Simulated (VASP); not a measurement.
# NaF (Pm-3m) in VASP: G0W0 quasiparticle levels with PBE

Aim: the G0W0 quasiparticle levels of NaF with PBE.

Program: VASP 6.6.1. These are calculated values, not measurements. Logs are shortened: lines on timing, memory, paths and dates and some standing lists are left out, and cuts for length are marked.

### 1 The cell of the first run

The structure is cubic, space group Pm-3m (No. 221). The conventional cell has a = 2.793 Å, b = 2.793 Å, c = 2.793 Å, α = 90.00°, β = 90.00°, γ = 90.00°. Within 3.2 Å of Na (site symmetry m-3m) lie 8 F at 2.42 Å and 6 Na at 2.79 Å. F (site symmetry m-3m) has 8 Na at 2.42 Å and 6 F at 2.79 Å within 3.2 Å.

### 2 G0W0 quasiparticle levels, PBE

The input, POSCAR:

```
NaF
1.0
    2.7934851994      0.0000000000      0.0000000000
    0.0000000000      2.7934851994      0.0000000000
    0.0000000000      0.0000000000      2.7934851994
Na F
1 1
Direct
    0.0000000000      0.0000000000      0.0000000000
    0.5000000000      0.5000000000      0.5000000000
```

The input, INCAR.step1:

```
PREC     = Accurate       # precision mode
ENCUT    = 500            # plane-wave cutoff, eV
EDIFF    = 1E-8           # SCF threshold, eV
ISMEAR   = 0              # smearing method
SIGMA    = 0.01           # smearing width, eV
LREAL    = False          # projectors in reciprocal space
LASPH    = True           # aspherical terms in the spheres
NELM     = 80             # most SCF steps
ALGO     = Normal         # electronic algorithm
LWAVE    = True           # write WAVECAR
LCHARG   = False          # write CHGCAR
GGA      = PE             # functional
```

The input, INCAR.step2:

```
PREC     = Accurate       # precision mode
ENCUT    = 500            # plane-wave cutoff, eV
EDIFF    = 1E-8           # SCF threshold, eV
ISMEAR   = 0              # smearing method
SIGMA    = 0.01           # smearing width, eV
LREAL    = False          # projectors in reciprocal space
LASPH    = True           # aspherical terms in the spheres
NELM     = 1              # most SCF steps
ALGO     = Exact          # electronic algorithm
LWAVE    = True           # write WAVECAR
LCHARG   = False          # write CHGCAR
GGA      = PE             # functional
NBANDS   = 38             # bands
LOPTICS  = True           # frequency-dependent dielectric function
ISTART   = 1
```

The input, INCAR.step3:

```
PREC     = Accurate       # precision mode
ENCUT    = 500            # plane-wave cutoff, eV
EDIFF    = 1E-8           # SCF threshold, eV
ISMEAR   = 0              # smearing method
SIGMA    = 0.01           # smearing width, eV
LREAL    = False          # projectors in reciprocal space
LASPH    = True           # aspherical terms in the spheres
ALGO     = EVGW0          # electronic algorithm
LWAVE    = False          # write WAVECAR
LCHARG   = False          # write CHGCAR
GGA      = PE             # functional
NELMGW   = 1            
NBANDS   = 38             # bands
ENCUTGW  = 150.0          # cutoff of the response function
NOMEGA   = 48             # frequency points
PRECFOCK = Fast         
ISTART   = 1            
NBANDSGW = 16
```

The input, KPOINTS:

```
regular mesh
0
Gamma
  8 8 8
```

Potentials or basis: VASP PAW PBE potentials, release 64 (Na_sv_GW, F_GW).

Command:

```bash
cat potpaw_PBE.64/Na_sv_GW/POTCAR potpaw_PBE.64/F_GW/POTCAR > POTCAR
cp INCAR.step1 INCAR
mpirun -np 1 vasp_std > vasp.out
cp INCAR.step2 INCAR
mpirun -np 1 vasp_std > vasp.out
cp INCAR.step3 INCAR
mpirun -np 1 vasp_std > vasp.out
```

OUTCAR:

```text
PREC = Accurate
   ENCUT = 500
   EDIFF = 1E-8
   ISMEAR = 0
   LREAL = False
   LASPH = True
   GGA = PE
   NELMGW = 1
   ENCUTGW = 150.0
   PRECFOCK = Fast
   ISTART = 1

 ion  position               nearest neighbor table
   1  0.000  0.000  0.000-
   2  0.500  0.500  0.500-

  LATTYP: Found a simple cubic cell.
 ALAT       =     2.7934851994

  Lattice vectors:

 A1 = (   2.7934851994,   0.0000000000,   0.0000000000)
 A2 = (   0.0000000000,   2.7934851994,   0.0000000000)
 A3 = (   0.0000000000,   0.0000000000,   2.7934851994)

Analysis of symmetry for initial positions (statically):
=====================================================================
 Subroutine PRICEL returns:
 Original cell was already a primitive cell.

 Routine SETGRP: Setting up the symmetry group for a
 simple cubic supercell.

 Subroutine GETGRP returns: Found 48 space group operations
 (whereof 48 operations were pure point group operations)
 out of a pool of 48 trial point group operations.

The static configuration has the point symmetry O_h .

Analysis of symmetry for dynamics (positions and initial velocities):
=====================================================================
 Subroutine PRICEL returns:
 Original cell was already a primitive cell.

 Routine SETGRP: Setting up the symmetry group for a
 simple cubic supercell.

 Subroutine GETGRP returns: Found 48 space group operations
 (whereof 48 operations were pure point group operations)
 out of a pool of 48 trial point group operations.

The dynamic configuration has the point symmetry O_h .

 Subroutine INISYM returns: Found 48 space group operations
 (whereof 48 operations are pure point group operations),
 and found     1 'primitive' translations

----------------------------------------------------------------------------------------

                                     Primitive cell

  volume of cell :      21.7991

  direct lattice vectors                    reciprocal lattice vectors
     2.793485199  0.000000000  0.000000000     0.357975765  0.000000000  0.000000000
     0.000000000  2.793485199  0.000000000     0.000000000  0.357975765  0.000000000
     0.000000000  0.000000000  2.793485199     0.000000000  0.000000000  0.357975765

  length of vectors
     2.793485199  2.793485199  2.793485199     0.357975765  0.357975765  0.357975765

  position of ions in fractional coordinates (direct lattice)
     0.000000000  0.000000000  0.000000000
     0.500000000  0.500000000  0.500000000

  ion indices of the primitive-cell ions
   primitive index   ion index
                 1           1
                 2           2

----------------------------------------------------------------------------------------

 KPOINTS: regular mesh

Automatic generation of k-mesh.
 Grid dimensions read from file:
 generate k-points for:    8    8    8

 Generating k-lattice:

  Cartesian coordinates                     Fractional coordinates (reciprocal lattice)
     0.044746971  0.000000000  0.000000000     0.125000000  0.000000000  0.000000000
     0.000000000  0.044746971  0.000000000     0.000000000  0.125000000  0.000000000
     0.000000000  0.000000000  0.044746971     0.000000000  0.000000000  0.125000000

  Length of vectors
     0.044746971  0.044746971  0.044746971

  Shift w.r.t. Gamma in fractional coordinates (k-lattice)
     0.000000000  0.000000000  0.000000000

 Subroutine IBZKPT returns following result:
 ===========================================

 Found     35 irreducible k-points:

 Following reciprocal coordinates:
            Coordinates               Weight
  0.000000  0.000000  0.000000      1.000000
  0.125000  0.000000  0.000000      6.000000
  0.250000  0.000000  0.000000      6.000000
  0.375000  0.000000  0.000000      6.000000
  0.500000  0.000000  0.000000      3.000000
  0.125000  0.125000  0.000000     12.000000
[... 16 lines left out ...]
  0.375000  0.375000  0.125000     24.000000
  0.500000  0.375000  0.125000     24.000000
 [... further k-points ...]
   k-points           NKPTS =     35   k-points in BZ     NKDIM =    512   number of bands    NBANDS=     38
   number of dos      NEDOS =    301   number of ions     NIONS =      2
   total plane-waves  NPLWV =   8000
   dimension x,y,z NGX =    20 NGY =   20 NGZ =   20
   dimension x,y,z NGXF=    40 NGYF=   40 NGZF=   40
   ions per type =               1   1
   NGX,Y,Z   is equivalent  to a cutoff of  11.90, 11.90, 11.90 a.u.
   NGXF,Y,Z  is equivalent  to a cutoff of  23.80, 23.80, 23.80 a.u.
 SYSTEM =  unknown system
   PREC   = accura    normal or accurate (medium, high low for compatibility)
   ISTART =      1    job   : 0-new  1-cont  2-samecut
   ICHARG =      0    charge: 1-file 2-atom 10-const
   ISPIN  =      1    spin polarized calculation?
   LNONCOLLINEAR =      F non collinear calculations
   LSORBIT =      F    spin-orbit coupling
   LASPH  =      T    aspherical Exc in radial PAW
   ENCUT  =  500.0 eV  36.75 Ry    6.06 a.u.   5.09  5.09  5.09*2*pi/ulx,y,z
   NELM   =     60;   NELMIN=  2; NELMDL=  0     # of ELM steps
   EDIFF  = 0.1E-07   stopping-criterion for ELM
   LREAL  =      F    real-space projection
   EDIFFG = 0.1E-06   stopping-criterion for IOM
   NSW    =      0    number of steps for IOM
   IBRION =     -1    ionic relax: 0-MD 1-quasi-New 2-CG
   NFREE  =      0    steps in history (QN), initial steepest desc. (CG)
   ISIF   =      0    stress and relaxation
   ISYM   =      3    0-nonsym 1-usesym 2-fastsym
   POTIM  = 0.5000    time-step for ionic-motion
   TEBEG  =    0.0;   TEEND  =   0.0 temperature during run
   PSTRESS=    0.0 pullay stress
   NELECT =      16.0000    total number of electrons
   NUPDOWN=      -1.0000    fix difference up-down
   EMIN   =  10.00;   EMAX   =-10.00  energy-range for DOS
   EFERMI =   0.00;   METHOD = LEGACY
   ISMEAR =     0;   SIGMA  =   0.01  broadening in eV -4-tet -1-fermi 0-gaus
   EFERMI_NEDOS =   21; number of points for ismear=-14 and -15
   IALGO  =     38    algorithm
   IMIX   =      4    mixing-type and parameters
     AMIX     =   0.40;   BMIX     =  1.00
     AMIX_MAG =   1.60;   BMIX_MAG =  1.00
  volume/ion in A,a.u.               =      10.90        73.55
  Fermi-wavevector in a.u.,A,eV,Ry     =   1.476732  2.790619 29.670747  2.180738
  Thomas-Fermi vector in A             =   2.591223
   LORBIT       =      0    0 simple, 1 ext, 2 COOP (PROOUT), +10 PAW based schemes
   GGA     = PE    functional components
   LHFCALC =     T    Hartree Fock is set to
   PRECFOCK=fast      Normal, Fast or Accurate (Low or Medium for compatibility)
   ENCUT4O =  -1.0   cutoff for four orbital integrals eV
   NKREDX  =     1    reduce k-point grid by
   NKREDY  =     1    reduce k-point grid by
   NKREDZ  =     1    reduce k-point grid by
   AEXX    =    1.0000 exact exchange contribution
   HFSCREEN=    0.0000 screening length (either q_TF or 0.3 A-1)
   HFSCREENC=   0.0000 screening length for correlation (either q_TF or 0.3 A-1)
   ENCUTFOCK=  -1.0 apply spherical cutoff to Coloumb kernel
   IVDW    =     0    specifies the selected vdW correction
   LEPSILON=     F    determine dielectric tensor
   LRPA    =     F    only Hartree local field effects (RPA)
   LRPAFORCE           =     F    calculate RPA forces
   ENCUTGW             = 150.0    cutoff for response function in eV
   ENCUTGWSOFT         = 120.0    soft cutoff for Coulomb kernel in GW response function in eV
   ENCUTLF             =  -1.0    cutoff for local field effects
   NELMGW              =     1    number of iterations in solving QP/BSE equation
   NELMHF              =     1    number of iterations in the inner HF iteration
   NKREDLFX            =     1    NKREDLFY  =   1   NKREDLFZ  =   1
 non-spin polarized calculation
 Gauss-broadening in eV      SIGMA  =   0.01
  energy-cutoff  :      500.00
  volume of cell :       21.80
 maximum number of plane-waves:       568
  NGX = 12; NGY = 12; NGZ = 12
   NGX = 11   NGY = 11   NGZ = 11
 maximum number of plane-waves:        98

 QP shifts <psi_nk| G(iteration)W_0 |psi_nk>: iteration 1
 for sc-GW calculations column KS-energies equals QP-energies in previous step
 and V_xc(KS)=  KS-energies - (<T + V_ion + V_H > + <T+V_H+V_ion>^1  + <V_x>^1)

 k-point   1 :       0.0000    0.0000    0.0000
  band No.  KS-energies  QP-energies   sigma(KS)   V_xc(KS)     V^pw_x(r,r')   Z            occupation Imag(sigma)

      1     -48.5405     -58.6467     -41.8029     -29.2161     -49.0732       0.8029       2.0000       0.4809
      2     -20.3514     -26.5711     -35.8489     -28.4673     -41.5232       0.8426       2.0000       0.2085
      3     -20.3514     -26.5711     -35.8489     -28.4673     -41.5232       0.8426       2.0000       0.2085
      4     -20.3514     -26.5711     -35.8489     -28.4673     -41.5232       0.8426       2.0000       0.2085
      5     -20.1932     -24.4938     -28.1194     -22.4794     -36.6087       0.7625       2.0000       1.2798
      6      -0.6522      -3.0198     -25.3587     -22.3934     -30.2088       0.7984       2.0000       0.2294
[... 8 lines left out ...]
     15      30.9022      33.7180      -6.4675      -9.6684      -3.0767       0.8797       0.0000      -0.3186
     16      30.9022      33.7180      -6.4675      -9.6684      -3.0767       0.8797       0.0000      -0.3186

 k-point   2 :       0.1250    0.0000    0.0000
  band No.  KS-energies  QP-energies   sigma(KS)   V_xc(KS)     V^pw_x(r,r')   Z            occupation Imag(sigma)

      1     -48.5366     -58.6538     -41.8099     -29.2221     -49.0801       0.8037       2.0000       0.4802
      2     -20.5997     -26.1407     -32.9890     -26.1607     -39.5893       0.8115       2.0000       0.5736
      3     -20.3474     -26.5698     -35.8555     -28.4764     -41.5302       0.8432       2.0000       0.2078
      4     -20.3474     -26.5698     -35.8555     -28.4764     -41.5302       0.8432       2.0000       0.2078
      5     -19.9399     -24.8126     -30.9713     -24.7866     -38.5310       0.7879       2.0000       0.9118
      6      -1.0829      -3.5165     -24.5290     -21.4772     -29.2522       0.7975       2.0000       0.2354
[... 8 lines left out ...]
     15      29.4632      32.0929      -6.2866      -9.2543      -2.8322       0.8861       0.0000      -0.4191
     16      29.4632      32.0929      -6.2866      -9.2543      -2.8322       0.8861       0.0000      -0.4191

 k-point   3 :       0.2500    0.0000    0.0000
  band No.  KS-energies  QP-energies   sigma(KS)   V_xc(KS)     V^pw_x(r,r')   Z            occupation Imag(sigma)

      1     -48.5269     -58.6583     -41.8263     -29.2370     -49.0961       0.8048       2.0000       0.4786
      2     -20.8652     -26.3821     -32.6341     -25.7994     -39.2492       0.8072       2.0000       0.5893
      3     -20.3365     -26.5639     -35.8773     -28.4989     -41.5531       0.8440       2.0000       0.2060
      4     -20.3365     -26.5639     -35.8773     -28.4989     -41.5531       0.8440       2.0000       0.2060
      5     -19.6468     -24.5079     -31.3264     -25.1565     -38.8584       0.7879       2.0000       0.8858
      6      -1.9530      -4.5587     -23.2403     -19.9823     -27.8239       0.7998       2.0000       0.2530
[... 394 lines left out ...]
      1     -48.4918     -58.7119     -41.8833     -29.2897     -49.1528       0.8115       2.0000       0.4752
      2     -20.6941     -26.6115     -34.2900     -27.1273     -40.3235       0.8261       2.0000       0.3665
      3     -20.5515     -26.7493     -35.4700     -28.0865     -41.1178       0.8394       2.0000       0.2163
      4     -20.3423     -26.5608     -35.8626     -28.4875     -41.5399       0.8432       2.0000       0.2047
      5     -19.5508     -24.0787     -29.9413     -24.1129     -38.0190       0.7769       2.0000       1.0852
      6      -2.1347      -4.7988     -23.4550     -20.1126     -28.1563       0.7970       2.0000       0.2620
[... 8 lines left out ...]
     15      28.8312      31.4059      -6.2070      -9.0811      -2.6273       0.8958       0.0000      -0.5390
     16      30.0118      33.0815      -7.1531     -10.5740      -3.4993       0.8973       0.0000      -0.5918

 k-point  24 :       0.5000    0.3750    0.1250
  band No.  KS-energies  QP-energies   sigma(KS)   V_xc(KS)     V^pw_x(r,r')   Z            occupation Imag(sigma)

      1     -48.4881     -58.7251     -41.8890     -29.2953     -49.1584       0.8129       2.0000       0.4749
      2     -20.6717     -26.7000     -34.6977     -27.4467     -40.5721       0.8314       2.0000       0.3078
      3     -20.5480     -26.7503     -35.4747     -28.0921     -41.1228       0.8401       2.0000       0.2161
      4     -20.3370     -26.5613     -35.8782     -28.5025     -41.5538       0.8439       2.0000       0.2035
      5     -19.5808     -24.0089     -29.4862     -23.7480     -37.7170       0.7717       2.0000       1.1450
      6      -2.2856      -4.9758     -23.4079     -20.0230     -28.1356       0.7948       2.0000       0.2674
[... 8 lines left out ...]
     15      28.9748      32.0473      -7.0129     -10.4398      -3.4079       0.8966       0.0000      -0.5411
     16      30.9559      33.5943      -6.3374      -9.2551      -2.6536       0.9043       0.0000      -0.6919

 [... further k-points ...]
```

Run time: 8.7 min. Hardware: 1 thread of Intel Xeon Platinum 8124M at 3.00GHz (Skylake/Cascade Lake), shared host; peak memory 0.56 GiB.

Results:

```yaml
Quasiparticle_gap: 10.29 eV
Least_direct_quasiparticle_gap: 10.68 eV
Band_gap_of_the_starting_levels_on_the_mesh: 6.14 eV
Least_direct_gap_of_the_starting_levels_on_the_mesh: 6.47 eV
```

Caveat: bands, screening cutoff and mesh are small and nothing is extrapolated, so the quasiparticle values aren't converged.
